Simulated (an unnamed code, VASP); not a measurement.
**One calculation of Li7S, two programs**

The input INCAR:

```
PREC     = Accurate       # precision mode
ENCUT    = 600            # plane-wave cutoff, eV
EDIFF    = 1E-7           # SCF threshold, eV
ISMEAR   = 0              # smearing method
SIGMA    = 0.1            # smearing width, eV
LREAL    = F              # projectors in reciprocal space
LASPH    = T              # aspherical terms in the spheres
NELM     = 80             # most SCF steps
ALGO     = Normal         # electronic algorithm
ISIF     = 3              # what is computed and relaxed
LWAVE    = F              # write WAVECAR
LCHARG   = F              # write CHGCAR
GGA      = PE             # functional
IBRION   = 2              # ionic algorithm
NSW      = 90             # ionic steps
EDIFFG   = -0.04          # ionic threshold
```

KPOINTS

```
regular mesh
0
Gamma
  6 6 6
```

POSCAR

```
Li7S
1.0
    3.1633547400      1.8263637100      3.0765317700
   -3.1633547400      1.8263637100      3.0765317700
    0.0000000000     -3.6527274200      3.0765317700
Li S
7 1
Direct
    0.8586739600      0.3423978500      0.8586739600
    0.8586739600      0.8586739600      0.3423978500
    0.3423978500      0.8586739600      0.8586739600
    0.5373672700      0.1149099700      0.5373672700
    0.5373672700      0.5373672700      0.1149099700
    0.1149099700      0.5373672700      0.5373672700
    0.1048100200      0.1048100200      0.1048100200
    0.4487205500      0.4487205500      0.4487205500
```

Input for the unnamed code:

```yaml
crystal:
  lattice:
    - [3.16335474, 1.82636371, 3.07653177]
    - [-3.16335474, 1.82636371, 3.07653177]
    - [0.0, -3.65272742, 3.07653177]
  atoms:
    - { symbol: Li, position: [0.85867396, 0.34239785, 0.85867396] }
    - { symbol: Li, position: [0.85867396, 0.85867396, 0.34239785] }
    - { symbol: Li, position: [0.34239785, 0.85867396, 0.85867396] }
    - { symbol: Li, position: [0.53736727, 0.11490997, 0.53736727] }
    - { symbol: Li, position: [0.53736727, 0.53736727, 0.11490997] }
    - { symbol: Li, position: [0.11490997, 0.53736727, 0.53736727] }
    - { symbol: Li, position: [0.10481002, 0.10481002, 0.10481002] }
    - { symbol: S, position: [0.44872055, 0.44872055, 0.44872055] }
basis:
  ecutwfc: 420
kpoints:
  mp_grid: { grid: [6, 6, 6] }
hamiltonian:
  xc: pbe
scf:
  occupations: { method: gaussian, width: 0.1 }
  lower_state_search: "off"
output:
  forces: true
  stress: true
  eigenvalues: true
relax:
  adjacent_minimum: "off"
  f_tol: 0.04
  max_steps: 70
  cell: { stress_tol: 0.4 }
```

Alike in both runs: task relaxation of cell and atoms; functional PBE; k mesh 6 × 6 × 6; occupations gaussian, width 0.1 eV; no spin polarisation.

|  | VASP | unnamed code |
| --- | --- | --- |
| version | VASP 6.6.1 | unnamed code |
| potentials or method | VASP PAW PBE potentials, release 64 (Li_sv, S), cutoff 600 eV | scalar-relativistic, plane waves, PAW |
| valence electrons in the cell | 27 | 27 |

VASP gave:

```
gap on the k mesh at the Fermi level, each at its own relaxed structure (eV)  : none
relaxed volume (Å³/atom)                                                      : 18.75
relaxed length of the cell vector where the two differ most in proportion (Å) : 5.427
```

Question: Estimate the unnamed code's values.

Answer: gap on the k mesh at the Fermi level, each at its own relaxed structure (eV): none; relaxed volume (Å³/atom): 21.02; relaxed length of the cell vector where the two differ most in proportion (Å): 6.445.

A gap of «none» marks a metal or a gap that the smearing closes. One of these differences is far larger than is usual between the two programs; its cause wasn't traced.

Noted on VASP's run: the cutoff is under 1.25 times that of the potentials, so the pressure is a little rough; the volume moved by over 15 %.

Time and hardware:

- unnamed code: 182 s of wall time on 1 thread of an AMD EPYC 7R13 (Zen 3), started by `dft run input.yaml --threads 1 --pin off --max-ram 2560MiB --backend cpu --events-out ev --progress --plain --runs-dir out`.

Each time is that of a single run on a host shared with other jobs, which can slow it. The unnamed code's time covers its whole relaxation, of 30 steps. The unnamed code was a development build. These times show the scale of the cost.
